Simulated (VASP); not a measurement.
Runs of VASP 6.6.1 on CdTe. The structure is that of space group F-43m (No. 216), or close to it. The cells are those of the table. 

```csv
cell,gap on the mesh (eV),pressure (GPa)
"a = 4.535 Å, angles 60.0°, 2 atoms",0.87,4.3
"a = 4.632 Å, angles 60.0°, 2 atoms",0.67,(a)
"a = 4.584 Å, angles 60.0°, 2 atoms",0.77,2.7
"a = 4.726 Å, angles 60.0°, 2 atoms",0.50,(b)
```

Alike in all rows: task single point; level PBE; potentials or basis VASP PAW PBE potentials, release 64 (Cd, Te); no spin polarisation; k mesh 10 × 10 × 10; cutoff (eV) 500; smearing gaussian 0.02 eV.

Fill in the values left out.

(a) 1.3; (b) -0.9.

Caveats: spin-orbit coupling is left out, which moves the levels of the heavy elements; semilocal functionals underestimate gaps, and a narrow one can read as zero (at least some runs); the cell stands under pressure (at least some runs).

A k mesh can miss the band edges, and the runs leave out spin-orbit coupling on Cd, Te.

Time and hardware: 4 timed runs behind this (PBE single point; inputs of 2 atoms) took 27 to 51 s of wall time each, on one MPI rank of Intel Xeon (Emerald Rapids) or Intel Xeon 8481C. Launch command: `mpirun -np 1 vasp_std > vasp.out`. The hosts were shared with other jobs.
